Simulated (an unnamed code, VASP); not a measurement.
**CdS in VASP and in the unnamed code**

```
Cd S
1.0
     0.00000    2.93921    3.01270
     2.93921    0.00000    3.01270
     2.93921    2.93921    0.00000
Cd S
1 1
Cartesian
  0.0000 0.0000 0.0000
  1.4696 1.4696 1.5063
```

Change from the starting cell: uniaxial_z strain +2.5%.

Alike in both runs: task single point; functional r2SCAN; k mesh 8 × 8 × 8; no spin polarisation.

```csv
,VASP,unnamed code
version,VASP 6.6.1,unnamed code
potentials or method,"VASP PAW PBE potentials, release 64 (Cd_sv_GW, S)","plane waves, PAW"
plane-wave cutoff (eV),700,500
occupations,"gaussian, width 0.01 eV",fixed
valence electrons in the cell,26,26
```

|  | VASP | unnamed code | unnamed code less VASP |
| --- | --- | --- | --- |
| gap on the k mesh at the Fermi level (eV) | 1.46 | 1.46 | -0.001 |
| pressure (GPa) | -1.5 | -1.4 | +0.06 |
| traceless stress, the component that is largest in VASP (GPa) | -0.35 | -0.35 | +0.001 |

VASP's potentials were made for PBE, not for r2SCAN.

Cost of the runs:

- unnamed code: 7.5 s of wall time on 2 threads of an Intel Xeon Platinum 8259CL (Skylake/Cascade Lake), started by `dft run input.yaml --threads 2 --pin off --max-ram 2211MiB --backend cpu --events-out ev --progress --plain --runs-dir out`.

Each run was timed once on a shared host, so it is rough. A time includes anything else that the run computed. The unnamed code was a development build.
